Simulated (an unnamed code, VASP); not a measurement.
Given: the input of a run of VASP 6.6.1 on FeO.

File INCAR:

```
SYSTEM = FeO
  AGGAC = 1.0
  AGGAX = 1.0
  ALDAC = 0.0
  ALDAX = 1.0
  ALGO = Normal
  EDIFF = 1E-6
  ENCUT = 700
  GGA = B5
  GGA_COMPAT = .False.
  ISIF = 2
  ISMEAR = -1
  ISPIN = 2
  IVDW = 13
  LASPH = .True.
  LCHARG = .True.
  LELF = .True.
  LMAXMIX = 4
  LORBIT = 11
  LREAL = .False.
  LVHAR = .True.
  LWAVE = .False.
  MAGMOM = 3 0
  NBANDS = 22
  NELM = 200
  PREC = Accurate
  SIGMA = 0.05
  VDW_A1 = 0.44488865
  VDW_A2 = 4.0933009
  VDW_S6 = 1.0
  VDW_S8 = 2.34076671
```

The input KPOINTS:

```
k-points
0
Gamma
  11 11 11
  0 0 0
```

The input POSCAR:

```
FeO
1.0
    0.0000000000      2.1976734774      2.1976734774
    2.1976734774      0.0000000000      2.1976734774
    2.1976734774      2.1976734774      0.0000000000
Fe O
1 1
Direct
    0.0000000000      0.0000000000      0.0000000000
    0.5000000000      0.5000000000      0.5000000000
```

Potentials or basis: VASP PAW PBE potentials, release 64 (Fe_sv, O).

Launch:

```console
$ cat potpaw_PBE.64/Fe_sv/POTCAR potpaw_PBE.64/O/POTCAR > POTCAR
$ mpirun -np 1 vasp_std > vasp.out
```

Problem. Translate it to the unnamed code. Potentials there: unnamed-code PAW.

Solution. As run (the cutoff follows the program's own potentials):

Contents of input.yaml:

```yaml
crystal:
  lattice:
    - [0.0, 2.1976734774, 2.1976734774]
    - [2.1976734774, 0.0, 2.1976734774]
    - [2.1976734774, 2.1976734774, 0.0]
  atoms:
    - { symbol: Fe, position: [0.0, 0.0, 0.0], spin: 3.0 }
    - { symbol: O, position: [0.5, 0.5, 0.5] }
hamiltonian:
  xc: blyp
  pseudopotentials: { kind: paw }
  dispersion: d4
magnetization:
  spin_polarized: true
kpoints:
  mp_grid: { grid: [11, 11, 11] }
scf:
  occupations: { method: fermi_dirac, width: 0.05 }
output:
  forces: true
  stress: true
  eigenvalues: true
```

Potentials or basis: unnamed-code PAW.

Launch:

```sh
$ dft run input.yaml --threads 2 --pin off --max-ram 5120MiB --backend cpu --events-out ev --progress --plain --runs-dir out
```

Both were run:

|  | VASP | unnamed code | unnamed code less VASP |
| --- | --- | --- | --- |
| gap on the k mesh at the Fermi level (eV) | none | none | - |
| pressure (GPa) | -12.1 | -11.2 | +0.87 |
| net moment per atom (μB) | 2.00 | 2.00 | 0.000 |
| size of the moment on the site where the two differ most (μB) | 0.31 | 0.33 | +0.024 |

VASP's potentials were made for PBE, not for BLYP. Site moments also hang on the region over which each program counts them. A gap of «none» marks a metal or a gap that the smearing closes.

Cost of the runs:

|  | VASP | unnamed code |
| --- | --- | --- |
| wall time | not given | 2 s |
| run on | 1 core | 2 threads |
| processor | Intel Xeon 6975P-C (Granite Rapids) | AMD EPYC 7B13 (Zen 3) |
| launch command | `mpirun -np 1 vasp_std > vasp.out` | `dft run input.yaml --threads 2 --pin off --max-ram 5120MiB --backend cpu --events-out ev --progress --plain --runs-dir out` |

Each time is that of a single run on a host shared with other jobs, which can slow it. A run may also have computed things that aren't shown. The unnamed code was a development build.
